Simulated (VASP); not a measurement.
# Sn (I4/mmm) in VASP: notebook

The runs below take Sn through single point, with r2SCAN.

Program: VASP 6.6.1. These are calculated values, not measurements. Logs are shortened: lines on timing, memory, paths and dates and some standing lists are left out, and cuts for length are marked.

### Step 1. The cell of the first run

The structure is tetragonal, space group I4/mmm (No. 139). The conventional cell has a = 3.903 Å, b = 3.903 Å, c = 3.846 Å, α = 90.00°, β = 90.00°, γ = 90.00°. Within 4.4 Å of Sn (site symmetry 4/mmm) lie 14 Sn at 3.36 to 3.90 Å.

### Step 2. Single point, r2SCAN (strain +0.030 along x and y, +0.015 along z)

The input, POSCAR:

```
Sn
1.0
   -1.9514913738      1.9514913738      1.9230715965
    1.9514913738     -1.9514913738      1.9230715965
    1.9514913738      1.9514913738     -1.9230715965
Sn
1
Direct
    0.0000000000      0.0000000000      0.0000000000
```

The input, INCAR.step1:

```
PREC     = Accurate       # precision mode
ENCUT    = 520            # plane-wave cutoff, eV
ISMEAR   = 0              # smearing method
SIGMA    = 0.15           # smearing width, eV
LREAL    = F              # projectors in reciprocal space
LASPH    = T              # aspherical terms in the spheres
NELM     = 60             # most SCF steps
NBANDS   = 13             # bands
GGA      = PE             # functional
ALGO     = Normal         # electronic algorithm
EDIFF    = 1E-4           # SCF threshold, eV
LWAVE    = T              # write WAVECAR
LCHARG   = F              # write CHGCAR
```

The input, INCAR.step2:

```
PREC     = Accurate       # precision mode
ENCUT    = 520            # plane-wave cutoff, eV
EDIFF    = 1E-7           # SCF threshold, eV
ISMEAR   = 0              # smearing method
SIGMA    = 0.15           # smearing width, eV
LREAL    = F              # projectors in reciprocal space
LASPH    = T              # aspherical terms in the spheres
NELM     = 60             # most SCF steps
ALGO     = Normal         # electronic algorithm
ISIF     = 2              # what is computed and relaxed
LWAVE    = F              # write WAVECAR
LCHARG   = T              # write CHGCAR
METAGGA  = R2SCAN         # meta-GGA
LMIXTAU  = T            
LELF     = T              # ELF
LVHAR    = T            
NBANDS   = 13             # bands
ISTART   = 1
```

The input, KPOINTS:

```
regular mesh
0
Gamma
  18 18 18
```

Potentials or basis: VASP PAW PBE potentials, release 64 (Sn_d).

The run is started by

```console
cat potpaw_PBE.64/Sn_d/POTCAR > POTCAR
cp INCAR.step1 INCAR
mpirun -np 1 vasp_std > vasp.out
cp INCAR.step2 INCAR
mpirun -np 1 vasp_std > vasp.out
```

OUTCAR:

```text
PREC = Accurate
   ENCUT = 520
   EDIFF = 1E-7
   ISMEAR = 0
   LREAL = F
   LASPH = T
   NELM = 60
   ISIF = 2
   METAGGA = R2SCAN
   ISTART = 1

 ion  position               nearest neighbor table
   1  0.000  0.000  0.000-

  LATTYP: Found a body centered tetragonal cell.
 ALAT       =     3.9029827476
 C/A-ratio  =     0.9854368932

  Lattice vectors:

 A1 = (  -1.9514913738,   1.9514913738,   1.9230715965)
 A2 = (   1.9514913738,  -1.9514913738,   1.9230715965)
 A3 = (   1.9514913738,   1.9514913738,  -1.9230715965)

Analysis of symmetry for initial positions (statically):
=====================================================================
 Subroutine PRICEL returns:
 Original cell was already a primitive cell.

 Routine SETGRP: Setting up the symmetry group for a
 body centered tetragonal supercell.

 Subroutine GETGRP returns: Found 16 space group operations
 (whereof 16 operations were pure point group operations)
 out of a pool of 16 trial point group operations.

The static configuration has the point symmetry D_4h.

Analysis of symmetry for dynamics (positions and initial velocities):
=====================================================================
 Subroutine PRICEL returns:
 Original cell was already a primitive cell.

 Routine SETGRP: Setting up the symmetry group for a
 body centered tetragonal supercell.

 Subroutine GETGRP returns: Found 16 space group operations
 (whereof 16 operations were pure point group operations)
 out of a pool of 16 trial point group operations.

The dynamic configuration has the point symmetry D_4h.

 Subroutine INISYM returns: Found 16 space group operations
 (whereof 16 operations are pure point group operations),
 and found     1 'primitive' translations

----------------------------------------------------------------------------------------

                                     Primitive cell

  volume of cell :      29.2947

  direct lattice vectors                    reciprocal lattice vectors
    -1.951491374  1.951491374  1.923071597     0.000000000  0.256214302  0.260000720
     1.951491374 -1.951491374  1.923071597     0.256214302  0.000000000  0.260000720
     1.951491374  1.951491374 -1.923071597     0.256214302  0.256214302  0.000000000

  length of vectors
     3.363754083  3.363754083  3.363754083     0.365028962  0.365028962  0.362341741

  position of ions in fractional coordinates (direct lattice)
     0.000000000  0.000000000  0.000000000

  ion indices of the primitive-cell ions
   primitive index   ion index
                 1           1

----------------------------------------------------------------------------------------

 KPOINTS: regular mesh

Automatic generation of k-mesh.
 Grid dimensions read from file:
 generate k-points for:   18   18   18

 Generating k-lattice:

  Cartesian coordinates                     Fractional coordinates (reciprocal lattice)
     0.000000000  0.014234128  0.014444484     0.055555556 -0.000000000  0.000000000
     0.014234128  0.000000000  0.014444484    -0.000000000  0.055555556  0.000000000
     0.014234128  0.014234128  0.000000000     0.000000000  0.000000000  0.055555556

  Length of vectors
     0.020279387  0.020279387  0.020130097

  Shift w.r.t. Gamma in fractional coordinates (k-lattice)
     0.000000000  0.000000000  0.000000000

 Subroutine IBZKPT returns following result:
 ===========================================

 Found    480 irreducible k-points:

 Following reciprocal coordinates:
            Coordinates               Weight
  0.000000  0.000000  0.000000      1.000000
  0.055556  0.000000  0.000000      8.000000
  0.111111  0.000000  0.000000      8.000000
  0.166667  0.000000  0.000000      8.000000
  0.222222 -0.000000  0.000000      8.000000
  0.277778 -0.000000  0.000000      8.000000
[... 16 lines left out ...]
 -0.277778  0.055556 -0.000000     16.000000
 -0.222222  0.055556 -0.000000     16.000000
 [... further k-points ...]
   k-points           NKPTS =    480   k-points in BZ     NKDIM =    480   number of bands    NBANDS=     13
   number of dos      NEDOS =    301   number of ions     NIONS =      1
   total plane-waves  NPLWV =  21952
   dimension x,y,z NGX =    28 NGY =   28 NGZ =   28
   dimension x,y,z NGXF=    56 NGYF=   56 NGZF=   56
   ions per type =               1
   NGX,Y,Z   is equivalent  to a cutoff of  13.84, 13.84, 13.84 a.u.
   NGXF,Y,Z  is equivalent  to a cutoff of  27.68, 27.68, 27.68 a.u.
 SYSTEM =  unknown system
   PREC   = accura    normal or accurate (medium, high low for compatibility)
   ISTART =      1    job   : 0-new  1-cont  2-samecut
   ICHARG =      0    charge: 1-file 2-atom 10-const
   ISPIN  =      1    spin polarized calculation?
   LNONCOLLINEAR =      F non collinear calculations
   LSORBIT =      F    spin-orbit coupling
   LASPH  =      T    aspherical Exc in radial PAW
   ENCUT  =  520.0 eV  38.22 Ry    6.18 a.u.   6.25  6.25  6.25*2*pi/ulx,y,z
   NELM   =     60;   NELMIN=  2; NELMDL=  0     # of ELM steps
   EDIFF  = 0.1E-06   stopping-criterion for ELM
   LREAL  =      F    real-space projection
   EDIFFG = 0.1E-05   stopping-criterion for IOM
   NSW    =      0    number of steps for IOM
   IBRION =     -1    ionic relax: 0-MD 1-quasi-New 2-CG
   NFREE  =      0    steps in history (QN), initial steepest desc. (CG)
   ISIF   =      2    stress and relaxation
   ISYM   =      2    0-nonsym 1-usesym 2-fastsym
   POTIM  = 0.5000    time-step for ionic-motion
   TEBEG  =    0.0;   TEEND  =   0.0 temperature during run
   PSTRESS=    0.0 pullay stress
   NELECT =      14.0000    total number of electrons
   NUPDOWN=      -1.0000    fix difference up-down
   EMIN   =  10.00;   EMAX   =-10.00  energy-range for DOS
   EFERMI =   0.00;   METHOD = LEGACY
   ISMEAR =     0;   SIGMA  =   0.15  broadening in eV -4-tet -1-fermi 0-gaus
   EFERMI_NEDOS =   21; number of points for ismear=-14 and -15
   IALGO  =     38    algorithm
   IMIX   =      4    mixing-type and parameters
     AMIX     =   0.40;   BMIX     =  1.00
     AMIX_MAG =   1.60;   BMIX_MAG =  1.00
  volume/ion in A,a.u.               =      29.29       197.69
  Fermi-wavevector in a.u.,A,eV,Ry     =   1.279935  2.418727 22.289524  1.638234
  Thomas-Fermi vector in A             =   2.412392
   LORBIT       =      0    0 simple, 1 ext, 2 COOP (PROOUT), +10 PAW based schemes
   METAGGA = R2SCAN    functional components
   LHFCALC =     F    Hartree Fock is set to
   AEXX    =    0.0000 exact exchange contribution
   IVDW    =     0    specifies the selected vdW correction
   LEPSILON=     F    determine dielectric tensor
   LRPA    =     F    only Hartree local field effects (RPA)
 non-spin polarized calculation
 Gauss-broadening in eV      SIGMA  =   0.15
  energy-cutoff  :      520.00
  volume of cell :       29.29
 maximum number of plane-waves:       799
 NGX is ok and might be reduce to    28

 number of electron      14.0000006 magnetization

 Free energy of the ion-electron system (eV)
  ---------------------------------------------------
  ext. energy  EPLUGINS =         0.00000000
  ---------------------------------------------------
  free energy    TOTEN  =       -24.47764848 eV

  energy without entropy =      -24.47125392  energy(sigma->0) =      -24.47445120

 E-fermi :   7.1440     XC(G=0): -10.8590

 val. band max:        7.1353613572   @ k =  -0.3889   0.3889   0.3889
 cond. band min:       7.1464872681   @ k =  -0.2222   0.3333   0.2222
 fundamental gap:      0.0111259109
 Fermi energy:         7.1440438804

 k-point     1 :       0.0000    0.0000    0.0000
  band No.  band energies     occupation
      1     -15.0753      2.00000
      2     -15.0730      2.00000
      3     -15.0730      2.00000
      4     -14.9560      2.00000
      5     -14.9483      2.00000
      6      -3.9476      2.00000
      7      14.8363      0.00000
      8      14.8363      0.00000
      9      14.9285      0.00000
     10      19.6292      0.00000
     11      19.8587      0.00000
     12      19.8587      0.00000
     13      19.9613      0.00000

 k-point     2 :       0.0556    0.0000    0.0000
  band No.  band energies     occupation
      1     -15.0755      2.00000
      2     -15.0712      2.00000
      3     -15.0682      2.00000
      4     -14.9564      2.00000
      5     -14.9493      2.00000
      6      -3.8805      2.00000
      7      14.3101      0.00000
      8      14.5644      0.00000
      9      14.8064      0.00000
     10      18.8446      0.00000
     11      18.8818      0.00000
     12      19.7667      0.00000
     13      20.1268      0.00000

 k-point     3 :       0.1111    0.0000    0.0000
  band No.  band energies     occupation
      1     -15.0787      2.00000
      2     -15.0663      2.00000
      3     -15.0518      2.00000
      4     -14.9579      2.00000
      5     -14.9520      2.00000
      6      -3.6791      2.00000
      7      12.9423      0.00000
      8      13.9262      0.00000
      9      14.5759      0.00000
     10      17.9098      0.00000
     11      18.0687      0.00000
     12      19.5359      0.00000
     13      20.9098      0.00000

 k-point     4 :       0.1667    0.0000    0.0000
  band No.  band energies     occupation
      1     -15.0839      2.00000
      2     -15.0596      2.00000
      3     -15.0263      2.00000
      4     -14.9612      2.00000
      5     -14.9543      2.00000
      6      -3.3434      2.00000
      7      11.2574      0.00000
      8      13.1738      0.00000
      9      14.2334      0.00000
     10      17.1601      0.00000
     11      17.3662      0.00000
     12      19.5353      0.00000
     13      21.2065      0.00000

 k-point     5 :       0.2222   -0.0000    0.0000
  band No.  band energies     occupation
      1     -15.0903      2.00000
      2     -15.0534      2.00000
      3     -14.9949      2.00000
      4     -14.9649      2.00000
      5     -14.9558      2.00000
      6      -2.8742      2.00000
      7       9.5089      0.00000
      8      12.4430      0.00000
      9      13.8356      0.00000
     10      16.5536      0.00000
     11      16.7755      0.00000
     12      19.7815      0.00000
     13      21.5544      0.00000
[... 257 lines left out ...]
 k-point    22 :      -0.3333    0.0556    0.0000
  band No.  band energies     occupation
      1     -15.0979      2.00000
      2     -15.0491      2.00000
      3     -14.9680      2.00000
      4     -14.9577      2.00000
      5     -14.9439      2.00000
      6      -1.8837      2.00000
      7       7.0219      1.75052
      8      11.1522      0.00000
      9      12.9084      0.00000
     10      16.0669      0.00000
     11      16.7756      0.00000
     12      20.2551      0.00000
     13      22.5823      0.00000

 k-point    23 :      -0.2778    0.0556   -0.0000
  band No.  band energies     occupation
      1     -15.0913      2.00000
      2     -15.0520      2.00000
      3     -14.9763      2.00000
      4     -14.9677      2.00000
      5     -14.9561      2.00000
      6      -2.5454      2.00000
      7       8.6649      0.00000
      8      11.7468      0.00000
      9      13.3035      0.00000
     10      16.4819      0.00000
     11      17.1403      0.00000
     12      19.7501      0.00000
     13      22.1502      0.00000

 k-point    24 :      -0.2222    0.0556   -0.0000
  band No.  band energies     occupation
      1     -15.0847      2.00000
      2     -15.0581      2.00000
      3     -15.0076      2.00000
      4     -14.9655      2.00000
      5     -14.9543      2.00000
      6      -3.0793      2.00000
      7      10.3581      0.00000
      8      12.4697      0.00000
      9      13.7413      0.00000
     10      17.0050      0.00000
     11      17.5372      0.00000
     12      19.4741      0.00000
     13      21.7825      0.00000

 [... further k-points ...]
[... 5 lines left out ...]
  --------------------------------------------------------------------------------------
  -------------------------------------------------------------------------------------
  Total       -0.6107579     -0.6107579     -0.6993216      0.0000000      0.0000000      0.0000000
  in kB      -33.4034227    -33.4034227    -38.2471240      0.0000000      0.0000000      0.0000000
  external PRESSURE =     -35.0179898 kB  Pullay stress =       0.0000000 kB

 VOLUME and BASIS-vectors are now :
 -----------------------------------------------------------------------------
  energy-cutoff  :      520.00
  volume of cell :       29.29
      direct lattice vectors                 reciprocal lattice vectors
    -1.951491374  1.951491374  1.923071597     0.000000000  0.256214302  0.260000720
     1.951491374 -1.951491374  1.923071597     0.256214302  0.000000000  0.260000720
     1.951491374  1.951491374 -1.923071597     0.256214302  0.256214302  0.000000000

 POSITION                                       TOTAL-FORCE (eV/Angst)
 -----------------------------------------------------------------------------------
      0.00000      0.00000      0.00000         0.000000     -0.000000     -0.000000
 -----------------------------------------------------------------------------------
    total drift:                               -0.000000     -0.000000     -0.000000

  FREE ENERGIE OF THE ION-ELECTRON SYSTEM (eV)
  ---------------------------------------------------
  free  energy   TOTEN  =       -24.4776484781 eV

  energy  without entropy=      -24.4712539186  energy(sigma->0) =      -24.47445120
```

Wall time 8.6 min (1 thread of Intel Xeon Platinum 8375C at 2.90GHz (Ice Lake), shared host); peak memory 0.3 GiB.

What came out:

- Free energy: -24.4776 eV
- Pressure: -3.5 GPa
- Band gap on the k mesh: zero (bands 7 and 8 overlap by 10.03 eV)

Levels at points of the mesh, in eV from the Fermi level:
```tsv
k point	band 4	band 5	band 6	band 7	band 8	band 9	band 10	band 11
(0.00, 0.00, 0.00)	-22.10	-22.09	-11.09	7.69	7.69	7.78	12.49	12.71
(0.50, 0.00, 0.00)	-22.10	-22.02	-6.54	-4.27	3.42	5.48	8.10	8.31
(0.50, 0.50, 0.00)	-22.10	-22.03	-6.64	-4.31	3.60	5.73	8.30	8.56
(0.50, 0.50, 0.50)	-22.04	-22.04	-2.78	-0.60	-0.60	-0.32	4.19	4.30
```

Caveat: the cell differs from its parent crystal (strain +0.030 along x and y, +0.015 along z); the cell stands under tension; the PAW data sets were made with another functional, which shifts forces and pressure a little; spin-orbit coupling is left out, which moves the levels of the heavy elements.

### Step 3. Single point, r2SCAN (strain +0.000 along x and y, -0.015 along z)

The input, POSCAR:

```
Sn
1.0
   -1.8946518192      1.8946518192      1.8662320419
    1.8946518192     -1.8946518192      1.8662320419
    1.8946518192      1.8946518192     -1.8662320419
Sn
1
Direct
    0.0000000000      0.0000000000      0.0000000000
```

The input, INCAR.step1:

```
SYSTEM = Sn
PREC = Accurate ; ENCUT = 520
ISMEAR = 0 ; SIGMA = 0.15
LREAL = .False. ; LASPH = .True.
NELM = 60 ; NBANDS = 13
GGA = PE ; ALGO = Normal
EDIFF = 1E-4 ; LWAVE = .True.
LCHARG = .False.
```

The input, INCAR.step2:

```
SYSTEM = Sn
PREC = Accurate ; ENCUT = 520
EDIFF = 1E-6 ; ISMEAR = 0
SIGMA = 0.15 ; LREAL = .False.
LASPH = .True. ; NELM = 60
ALGO = Normal ; ISIF = 2
LWAVE = .False. ; LCHARG = .False.
METAGGA = R2SCAN ; LMIXTAU = .True.
NBANDS = 13 ; ISTART = 1
```

The input, KPOINTS:

```
regular mesh
0
Gamma
  18 18 18
  0 0 0
```

Potentials or basis: VASP PAW PBE potentials, release 64 (Sn_d).

The run is started by

```console
cat potpaw_PBE.64/Sn_d/POTCAR > POTCAR
cp INCAR.step1 INCAR
mpirun -np 1 vasp_std > vasp.out
cp INCAR.step2 INCAR
mpirun -np 1 vasp_std > vasp.out
```

Wall time 5.2 min (1 thread of Oxide Virtual Turin-like, shared host); peak memory 0.23 GiB.

It converged, with:

```
Free energy            : -24.5032 eV
Pressure               : 0.4 GPa
Band gap on the k mesh : zero (bands 7 and 8 overlap by 11.19 eV)
```

Stress tensor (GPa, compression positive):
```
 0.64  0.00  0.00
 0.00  0.64  0.00
 0.00  0.00 -0.05
```

Levels at points of the mesh, in eV from the Fermi level:
```csv
k point,band 3,band 4,band 5,band 6,band 7,band 8,band 9,band 10,band 11,band 12
"(0.00, 0.00, 0.00)",-22.27,-22.12,-22.11,-11.76,8.53,8.53,8.65,12.87,12.87,13.09
"(0.50, 0.00, 0.00)",-22.12,-22.12,-22.02,-6.62,-4.75,3.73,5.82,8.58,8.58,16.16
"(0.50, 0.50, 0.00)",-22.13,-22.12,-22.02,-6.74,-4.79,3.94,6.09,8.80,8.85,15.79
"(0.50, 0.50, 0.50)",-22.05,-22.05,-22.04,-2.24,-0.71,-0.71,-0.40,4.12,4.25,19.18
```

Caveat: the cell differs from its parent crystal (strain +0.000 along x and y, -0.015 along z); the PAW data sets were made with another functional, which shifts forces and pressure a little; spin-orbit coupling is left out, which moves the levels of the heavy elements.

(Part 1 of 3 ends here.)

The gap in the log of VASP goes by the Fermi energy; the results here count the filled bands.